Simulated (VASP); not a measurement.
# HfB (Imm2) in VASP: notebook

Runs on HfB. Level: PBE. Tasks: single point.

Everything below comes from runs of VASP 6.6.1. Logs are shortened: lines on timing, memory, paths and dates and some standing lists are left out, and cuts for length are marked.

### Step 1. The cell of the first run

It takes space group Imm2 (No. 44, orthorhombic). Conventional cell: a = 3.267 Å, b = 4.620 Å, c = 3.267 Å, α = 90.00°, β = 90.00°, γ = 90.00°. Hf (site symmetry mm2) has 6 B at 2.30 to 2.32 Å within 3.0 Å. B (site symmetry mm2) has 6 Hf at 2.30 to 2.32 Å within 3.0 Å.

### Step 2. Single point, PBE

INCAR

```
SYSTEM = HfB
  PREC = Accurate
  ENCUT = 520
  EDIFF = 1E-6
  ISMEAR = -1
  SIGMA = 0.1
  LREAL = .FALSE.
  LASPH = .TRUE.
  NELM = 100
  ALGO = Normal
  ISIF = 2
  LWAVE = .FALSE.
  LCHARG = .FALSE.
  GGA = PE
  NBANDS = 14
```

KPOINTS

```
regular mesh
0
G
  6 6 6
  0 0 0
```

POSCAR

```
HfB
1.0
    0.0000000000      2.3100000000      2.3100000000
    2.3100000000      0.0000000000      2.3100000000
    2.3100000000      2.3100000000      0.0000000000
Hf B
1 1
Direct
    0.5000000000      0.5000000000      0.5050000000
    0.0000000000      0.0000000000      0.0000000000
```

Potentials or basis: VASP PAW PBE potentials, release 64 (Hf_pv, B).

Started as:

```console
$ cat potpaw_PBE.64/Hf_pv/POTCAR potpaw_PBE.64/B/POTCAR > POTCAR
$ mpirun -np 1 vasp_std > vasp.out
```

OUTCAR:

```text
SYSTEM = HfB
   PREC = Accurate
   ENCUT = 520
   EDIFF = 1E-6
   ISMEAR = -1
   LREAL = .FALSE.
   LASPH = .TRUE.
   NELM = 100
   ISIF = 2
   GGA = PE

 ion  position               nearest neighbor table
   1  0.500  0.500  0.505-   2 2.30   2 2.30   2 2.31   2 2.31   2 2.32   2 2.32
   2  0.000  0.000  0.000-   1 2.30   1 2.30   1 2.31   1 2.31   1 2.32   1 2.32

  LATTYP: Found a face centered cubic cell.
 ALAT       =     4.6200000000

  Lattice vectors:

 A1 = (   0.0000000000,   2.3100000000,   2.3100000000)
 A2 = (   2.3100000000,   0.0000000000,   2.3100000000)
 A3 = (   2.3100000000,   2.3100000000,   0.0000000000)

Analysis of symmetry for initial positions (statically):
=====================================================================
 Subroutine PRICEL returns:
 Original cell was already a primitive cell.

 Routine SETGRP: Setting up the symmetry group for a
 face centered cubic supercell.

 Subroutine GETGRP returns: Found  4 space group operations
 (whereof  4 operations were pure point group operations)
 out of a pool of 48 trial point group operations.

The static configuration has the point symmetry C_2v.

Analysis of symmetry for dynamics (positions and initial velocities):
=====================================================================
 Subroutine PRICEL returns:
 Original cell was already a primitive cell.

 Routine SETGRP: Setting up the symmetry group for a
 face centered cubic supercell.

 Subroutine GETGRP returns: Found  4 space group operations
 (whereof  4 operations were pure point group operations)
 out of a pool of 48 trial point group operations.

The dynamic configuration has the point symmetry C_2v.

 Subroutine INISYM returns: Found  4 space group operations
 (whereof  4 operations are pure point group operations),
 and found     1 'primitive' translations

----------------------------------------------------------------------------------------

                                     Primitive cell

  volume of cell :      24.6528

  direct lattice vectors                    reciprocal lattice vectors
     0.000000000  2.310000000  2.310000000    -0.216450216  0.216450216  0.216450216
     2.310000000  0.000000000  2.310000000     0.216450216 -0.216450216  0.216450216
     2.310000000  2.310000000  0.000000000     0.216450216  0.216450216 -0.216450216

  length of vectors
     3.266833329  3.266833329  3.266833329     0.374902772  0.374902772  0.374902772

  position of ions in fractional coordinates (direct lattice)
     0.500000000  0.500000000  0.505000000
     0.000000000  0.000000000  0.000000000

  ion indices of the primitive-cell ions
   primitive index   ion index
                 1           1
                 2           2

----------------------------------------------------------------------------------------

 KPOINTS: regular mesh

Automatic generation of k-mesh.
 Grid dimensions read from file:
 generate k-points for:    6    6    6

 Generating k-lattice:

  Cartesian coordinates                     Fractional coordinates (reciprocal lattice)
    -0.036075036  0.036075036  0.036075036     0.166666667  0.000000000  0.000000000
     0.036075036 -0.036075036  0.036075036     0.000000000  0.166666667  0.000000000
     0.036075036  0.036075036 -0.036075036     0.000000000  0.000000000  0.166666667

  Length of vectors
     0.062483795  0.062483795  0.062483795

  Shift w.r.t. Gamma in fractional coordinates (k-lattice)
     0.000000000  0.000000000  0.000000000

 Subroutine IBZKPT returns following result:
 ===========================================

 Found     46 irreducible k-points:

 Following reciprocal coordinates:
            Coordinates               Weight
  0.000000  0.000000  0.000000      1.000000
  0.166667  0.000000  0.000000      4.000000
  0.000000  0.000000  0.166667      4.000000
  0.333333  0.000000  0.000000      4.000000
  0.000000  0.000000  0.333333      4.000000
  0.500000  0.000000  0.000000      2.000000
[... 16 lines left out ...]
  0.000000 -0.166667  0.166667      8.000000
  0.166667  0.166667  0.333333      2.000000
 [... further k-points ...]
   k-points           NKPTS =     46   k-points in BZ     NKDIM =     46   number of bands    NBANDS=     14
   number of dos      NEDOS =    301   number of ions     NIONS =      2
   total plane-waves  NPLWV =  13824
   dimension x,y,z NGX =    24 NGY =   24 NGZ =   24
   dimension x,y,z NGXF=    48 NGYF=   48 NGZF=   48
   ions per type =               1   1
   NGX,Y,Z   is equivalent  to a cutoff of  12.21, 12.21, 12.21 a.u.
   NGXF,Y,Z  is equivalent  to a cutoff of  24.43, 24.43, 24.43 a.u.
 SYSTEM =  HfB
   PREC   = accura    normal or accurate (medium, high low for compatibility)
   ISTART =      0    job   : 0-new  1-cont  2-samecut
   ICHARG =      2    charge: 1-file 2-atom 10-const
   ISPIN  =      1    spin polarized calculation?
   LNONCOLLINEAR =      F non collinear calculations
   LSORBIT =      F    spin-orbit coupling
   LASPH  =      T    aspherical Exc in radial PAW
   ENCUT  =  520.0 eV  38.22 Ry    6.18 a.u.   6.07  6.07  6.07*2*pi/ulx,y,z
   NELM   =    100;   NELMIN=  2; NELMDL= -5     # of ELM steps
   EDIFF  = 0.1E-05   stopping-criterion for ELM
   LREAL  =      F    real-space projection
   EDIFFG = 0.1E-04   stopping-criterion for IOM
   NSW    =      0    number of steps for IOM
   IBRION =     -1    ionic relax: 0-MD 1-quasi-New 2-CG
   NFREE  =      0    steps in history (QN), initial steepest desc. (CG)
   ISIF   =      2    stress and relaxation
   ISYM   =      2    0-nonsym 1-usesym 2-fastsym
   POTIM  = 0.5000    time-step for ionic-motion
   TEBEG  =    0.0;   TEEND  =   0.0 temperature during run
   PSTRESS=    0.0 pullay stress
   NELECT =      13.0000    total number of electrons
   NUPDOWN=      -1.0000    fix difference up-down
   EMIN   =  10.00;   EMAX   =-10.00  energy-range for DOS
   EFERMI =   0.00;   METHOD = LEGACY
   ISMEAR =    -1;   SIGMA  =   0.10  broadening in eV -4-tet -1-fermi 0-gaus
   EFERMI_NEDOS =   21; number of points for ismear=-14 and -15
   IALGO  =     38    algorithm
   IMIX   =      4    mixing-type and parameters
     AMIX     =   0.40;   BMIX     =  1.00
     AMIX_MAG =   1.60;   BMIX_MAG =  1.00
  volume/ion in A,a.u.               =      12.33        83.18
  Fermi-wavevector in a.u.,A,eV,Ry     =   1.322617  2.499383 23.800871  1.749315
  Thomas-Fermi vector in A             =   2.452285
   LORBIT       =      0    0 simple, 1 ext, 2 COOP (PROOUT), +10 PAW based schemes
   GGA     = PE    functional components
[... 5 lines left out ...]
 non-spin polarized calculation
  energy-cutoff  :      520.00
  volume of cell :       24.65
 maximum number of plane-waves:       680
   NGX = 13   NGY = 13   NGZ = 13

 number of electron      13.0000001 magnetization

 Free energy of the ion-electron system (eV)
  ---------------------------------------------------
  ext. energy  EPLUGINS =         0.00000000
  ---------------------------------------------------
  free energy    TOTEN  =       -17.18890645 eV

  energy without entropy =      -17.15623778  energy(sigma->0) =      -17.17257211

 E-fermi :   4.9995     XC(G=0): -12.3034

 val. band max:        4.9000160458   @ k =   0.1667   0.5000   0.3333
 cond. band min:       5.4043472402   @ k =   0.1667   0.0000   0.0000
 fundamental gap:      0.5043311944
 Fermi energy:         4.9995282607

 k-point     1 :       0.0000    0.0000    0.0000
  band No.  band energies     occupation
      1     -23.1780      2.00000
      2     -23.1779      2.00000
      3     -23.1777      2.00000
      4      -4.4457      2.00000
      5       7.3194      0.00000
      6       7.3198      0.00000
      7       7.3252      0.00000
      8       9.0409      0.00000
      9       9.0772      0.00000
     10       9.0943      0.00000
     11       9.3687      0.00000
     12       9.3984      0.00000
     13      16.8016      0.00000
     14      18.1398      0.00000

 k-point     2 :       0.1667    0.0000    0.0000
  band No.  band energies     occupation
      1     -23.3706      2.00000
      2     -23.1975      2.00000
      3     -23.1975      2.00000
      4      -3.6690      2.00000
      5       5.4043      0.03431
      6       6.0900      0.00004
      7       6.0945      0.00004
      8       8.3553      0.00000
      9       8.3555      0.00000
     10       9.8869      0.00000
     11      12.9084      0.00000
     12      12.9130      0.00000
     13      18.6262      0.00000
     14      18.8953      0.00000

 k-point     3 :       0.0000    0.0000    0.1667
  band No.  band energies     occupation
      1     -23.3706      2.00000
      2     -23.1976      2.00000
      3     -23.1974      2.00000
      4      -3.6691      2.00000
      5       5.4060      0.03375
      6       6.0895      0.00004
      7       6.0905      0.00004
      8       8.3551      0.00000
      9       8.3570      0.00000
     10       9.8912      0.00000
     11      12.9090      0.00000
     12      12.9093      0.00000
     13      18.6266      0.00000
     14      18.8956      0.00000
[... 324 lines left out ...]
 k-point    23 :       0.0000   -0.1667    0.1667
  band No.  band energies     occupation
      1     -23.5441      2.00000
      2     -23.3188      2.00000
      3     -23.2042      2.00000
      4      -2.5209      2.00000
      5       3.9930      1.99991
      6       4.7867      1.78731
      7       4.8328      1.68244
      8       8.4846      0.00000
      9      10.5753      0.00000
     10      11.1815      0.00000
     11      12.9252      0.00000
     12      16.7394      0.00000
     13      18.6116      0.00000
     14      20.2949      0.00000

 k-point    24 :       0.1667    0.1667    0.3333
  band No.  band energies     occupation
      1     -23.5441      2.00000
      2     -23.3186      2.00000
      3     -23.2043      2.00000
      4      -2.5209      2.00000
      5       3.9942      1.99991
      6       4.7841      1.79212
      7       4.8319      1.68476
      8       8.4851      0.00000
      9      10.5792      0.00000
     10      11.1842      0.00000
     11      12.9204      0.00000
     12      16.7403      0.00000
     13      18.6120      0.00000
     14      20.2949      0.00000

 [... further k-points ...]

------------------------ aborting loop because EDIFF is reached ----------------------------------------

  FORCE on cell =-STRESS in cart. coord.  units (eV):
  Direction    XX          YY          ZZ          XY          YZ          ZX
  --------------------------------------------------------------------------------------
  -------------------------------------------------------------------------------------
  Total        4.7560862      4.7560862      4.7490136     -0.0026362      0.0000000      0.0000000
  in kB      309.0966943    309.0966943    308.6370492     -0.1713263      0.0000000      0.0000000
  external PRESSURE =     308.9434793 kB  Pullay stress =       0.0000000 kB

 VOLUME and BASIS-vectors are now :
 -----------------------------------------------------------------------------
  energy-cutoff  :      520.00
  volume of cell :       24.65
      direct lattice vectors                 reciprocal lattice vectors
     0.000000000  2.310000000  2.310000000    -0.216450216  0.216450216  0.216450216
     2.310000000  0.000000000  2.310000000     0.216450216 -0.216450216  0.216450216
     2.310000000  2.310000000  0.000000000     0.216450216  0.216450216 -0.216450216

 POSITION                                       TOTAL-FORCE (eV/Angst)
 -----------------------------------------------------------------------------------
      2.32155      2.32155      2.31000        -0.138893     -0.138893      0.000000
      0.00000      0.00000      0.00000         0.138893      0.138893     -0.000000
 -----------------------------------------------------------------------------------
    total drift:                               -0.000084     -0.000084     -0.000000

  FREE ENERGIE OF THE ION-ELECTRON SYSTEM (eV)
  ---------------------------------------------------
  free  energy   TOTEN  =       -17.1889064517 eV

  energy  without entropy=      -17.1562377778  energy(sigma->0) =      -17.17257211
```

Wall time 7.6 s (1 thread of Intel Xeon 6975P-C, shared host); peak memory 0.15 GiB.

What came out:

| Item | Value |
| --- | --- |
| Free energy | -17.1889 eV |
| Pressure | 30.9 GPa |
| Largest force | 0.196 eV/Å |

Forces in eV/Å, atoms in the order of the input:
```
Hf  -0.139 -0.139  0.000
B    0.139  0.139  0.000
```

Caveat: the k points lie up to 0.39 Å⁻¹ apart; spin-orbit coupling is left out, which moves the levels of the heavy elements.

### Step 3. Single point, PBE

INCAR

```
SYSTEM = HfB
ALGO = Normal
EDIFF = 1E-7
ENCUT = 520
GGA = PE
ISIF = 2
ISMEAR = -1
LASPH = .True.
LCHARG = .False.
LREAL = .False.
LWAVE = .False.
NBANDS = 14
NELM = 60
PREC = Accurate
SIGMA = 0.1
```

KPOINTS

```
k-points
0
Gamma
  6 6 6
  0 0 0
```

POSCAR, as its differences from that of step 2:

```diff
@@ -8,3 +8,3 @@
 Direct
-    0.5000000000      0.5000000000      0.5050000000
+    0.5000000000      0.5000000000      0.5100000000
     0.0000000000      0.0000000000      0.0000000000
```

Potentials or basis: VASP PAW PBE potentials, release 64 (Hf_pv, B).

Started as:

```console
$ cat potpaw_PBE.64/Hf_pv/POTCAR potpaw_PBE.64/B/POTCAR > POTCAR
$ mpirun -np 1 vasp_std > vasp.out
```

OUTCAR:

```text
SYSTEM = HfB
   EDIFF = 1E-7
   ENCUT = 520
   GGA = PE
   ISIF = 2
   ISMEAR = -1
   LASPH = .True.
   LREAL = .False.
   NELM = 60
   PREC = Accurate

 ion  position               nearest neighbor table
   1  0.500  0.500  0.510-   2 2.29   2 2.29   2 2.31   2 2.31   2 2.33   2 2.33
   2  0.000  0.000  0.000-   1 2.29   1 2.29   1 2.31   1 2.31   1 2.33   1 2.33

  LATTYP: Found a face centered cubic cell.
 ALAT       =     4.6200000000

  Lattice vectors:

 A1 = (   0.0000000000,   2.3100000000,   2.3100000000)
 A2 = (   2.3100000000,   0.0000000000,   2.3100000000)
 A3 = (   2.3100000000,   2.3100000000,   0.0000000000)

Analysis of symmetry for initial positions (statically):
=====================================================================
 Subroutine PRICEL returns:
 Original cell was already a primitive cell.

 Routine SETGRP: Setting up the symmetry group for a
 face centered cubic supercell.

 Subroutine GETGRP returns: Found  4 space group operations
 (whereof  4 operations were pure point group operations)
 out of a pool of 48 trial point group operations.

The static configuration has the point symmetry C_2v.

[... 173 lines left out ...]
      6       7.3033      0.00000
      7       7.3246      0.00000
      8       8.9459      0.00000
      9       9.0526      0.00000
     10       9.1143      0.00000
     11       9.4163      0.00000
     12       9.4968      0.00000
     13      16.7996      0.00000
     14      18.1368      0.00000
[... 377 lines left out ...]
      1     -23.5446      2.00000
      2     -23.3187      2.00000
      3     -23.2051      2.00000
      4      -2.5205      2.00000
      5       3.9919      1.99992
      6       4.7814      1.80033
      7       4.8298      1.69493
      8       8.4846      0.00000
      9      10.5803      0.00000
     10      11.1894      0.00000
     11      12.9250      0.00000
     12      16.7455      0.00000
     13      18.6141      0.00000
     14      20.2948      0.00000

 [... further k-points ...]

------------------------ aborting loop because EDIFF is reached ----------------------------------------

  FORCE on cell =-STRESS in cart. coord.  units (eV):
  Direction    XX          YY          ZZ          XY          YZ          ZX
  --------------------------------------------------------------------------------------
  -------------------------------------------------------------------------------------
  Total        4.7723318      4.7723318      4.7439339     -0.0106427      0.0000000      0.0000000
  in kB      310.1524963    310.1524963    308.3069228     -0.6916668      0.0000000      0.0000000
  external PRESSURE =     309.5373051 kB  Pullay stress =       0.0000000 kB

 VOLUME and BASIS-vectors are now :
 -----------------------------------------------------------------------------
  energy-cutoff  :      520.00
  volume of cell :       24.65
      direct lattice vectors                 reciprocal lattice vectors
     0.000000000  2.310000000  2.310000000    -0.216450216  0.216450216  0.216450216
     2.310000000  0.000000000  2.310000000     0.216450216 -0.216450216  0.216450216
     2.310000000  2.310000000  0.000000000     0.216450216  0.216450216 -0.216450216

 POSITION                                       TOTAL-FORCE (eV/Angst)
 -----------------------------------------------------------------------------------
      2.33310      2.33310      2.31000        -0.278311     -0.278311     -0.000000
      0.00000      0.00000      0.00000         0.278311      0.278311      0.000000
 -----------------------------------------------------------------------------------
    total drift:                               -0.000021     -0.000021      0.000000

  FREE ENERGIE OF THE ION-ELECTRON SYSTEM (eV)
  ---------------------------------------------------
  free  energy   TOTEN  =       -17.1840888964 eV

  energy  without entropy=      -17.1514367784  energy(sigma->0) =      -17.16776284
```

OSZICAR:

```text
N       E                     dE             d eps       ncg     rms          rms(c)
DAV:   1     0.242010517465E+02    0.24201E+02   -0.70696E+03  1288   0.870E+02
DAV:   2    -0.177632654055E+02   -0.41964E+02   -0.39874E+02  1620   0.198E+02
DAV:   3    -0.188378163718E+02   -0.10746E+01   -0.10719E+01  1642   0.218E+01
DAV:   4    -0.188414817289E+02   -0.36654E-02   -0.36652E-02  1470   0.161E+00
DAV:   5    -0.188414999351E+02   -0.18206E-04   -0.18206E-04  1624   0.101E-01    0.666E+01
DAV:   6    -0.172437645882E+02    0.15977E+01   -0.24477E+00  1516   0.996E+00    0.419E+01
DAV:   7    -0.172167398888E+02    0.27025E-01   -0.87997E-01  1696   0.573E+00    0.954E+00
DAV:   8    -0.171840618869E+02    0.32678E-01   -0.97252E-02  1396   0.192E+00    0.106E+00
DAV:   9    -0.171841171625E+02   -0.55276E-04   -0.58902E-03  1732   0.545E-01    0.142E-01
DAV:  10    -0.171840926062E+02    0.24556E-04   -0.23716E-04  1360   0.102E-01    0.507E-02
DAV:  11    -0.171840888430E+02    0.37632E-05   -0.20217E-05  1570   0.311E-02    0.787E-03
DAV:  12    -0.171840888964E+02   -0.53346E-07   -0.54161E-07  1636   0.587E-03
   1 F= -.17184089E+02 E0= -.17167763E+02  d E =-.326521E-01
```

Run time: 7.5 s. Hardware: 1 thread of Intel Xeon 6975P-C, shared host; peak memory 0.15 GiB.

What came out:

```
Free energy   : -17.1841 eV
Pressure      : 31.0 GPa
Largest force : 0.394 eV/Å
```

Forces in eV/Å, atoms in the order of the input:
```
Hf  -0.278 -0.278  0.000
B    0.278  0.278  0.000
```

Stress tensor (GPa, compression positive):
```
31.02 -0.07  0.00
-0.07 31.02  0.00
 0.00  0.00 30.83
```

Caveat: the k points lie up to 0.39 Å⁻¹ apart; spin-orbit coupling is left out, which moves the levels of the heavy elements.

### Step 4. Single point, PBE

INCAR

```
PREC = Accurate
ENCUT = 520
EDIFF = 1E-6
ISMEAR = -1
SIGMA = 0.1
LREAL = False
LASPH = True
NELM = 80
ALGO = Normal
ISIF = 2
LWAVE = False
LCHARG = False
GGA = PE
NBANDS = 14
```

KPOINTS

```
Automatic mesh
0
Gamma
  6 6 6
```

POSCAR, as its differences from that of step 3:

```diff
@@ -8,3 +8,3 @@
 Direct
-    0.5000000000      0.5000000000      0.5100000000
+    0.5000000000      0.5000000000      0.5150000000
     0.0000000000      0.0000000000      0.0000000000
```

Started as:

```console
$ cat potpaw_PBE.64/Hf_pv/POTCAR potpaw_PBE.64/B/POTCAR > POTCAR
$ mpirun -np 1 vasp_std > vasp.out
```

Wall time 7.5 s (1 thread of Intel Xeon 6975P-C, shared host); peak memory 0.14 GiB.

It converged, with:

```yaml
Free_energy: -17.1760 eV
Pressure: 31.1 GPa
Largest_force: 0.592 eV/Å
```

Forces in eV/Å, atoms in the order of the input:
```
Hf  -0.419 -0.419  0.000
B    0.419  0.419  0.000
```

Stress tensor (GPa, compression positive):
```
31.19 -0.16  0.00
-0.16 31.19  0.00
 0.00  0.00 30.78
```

Levels at points of the mesh, in eV from the Fermi level:
```tsv
k point	band 4	band 5	band 6	band 7	band 8	band 9	band 10	band 11
(0.00, 0.00, 0.00)	-9.45	2.27	2.27	2.32	3.83	4.02	4.14	4.48
(0.50, 0.00, 0.00)	-4.90	-3.94	-1.24	-1.24	6.65	6.66	7.71	8.56
(0.00, 0.00, 0.50)	-4.91	-3.93	-1.25	-1.25	6.66	6.66	7.72	8.58
(0.50, 0.50, 0.00)	-6.61	-1.01	-0.78	2.48	2.54	6.39	8.03	8.03
(0.00, 0.50, 0.50)	-6.61	-0.99	-0.78	2.49	2.52	6.38	8.03	8.03
```

Caveat: the k points lie up to 0.39 Å⁻¹ apart; spin-orbit coupling is left out, which moves the levels of the heavy elements.
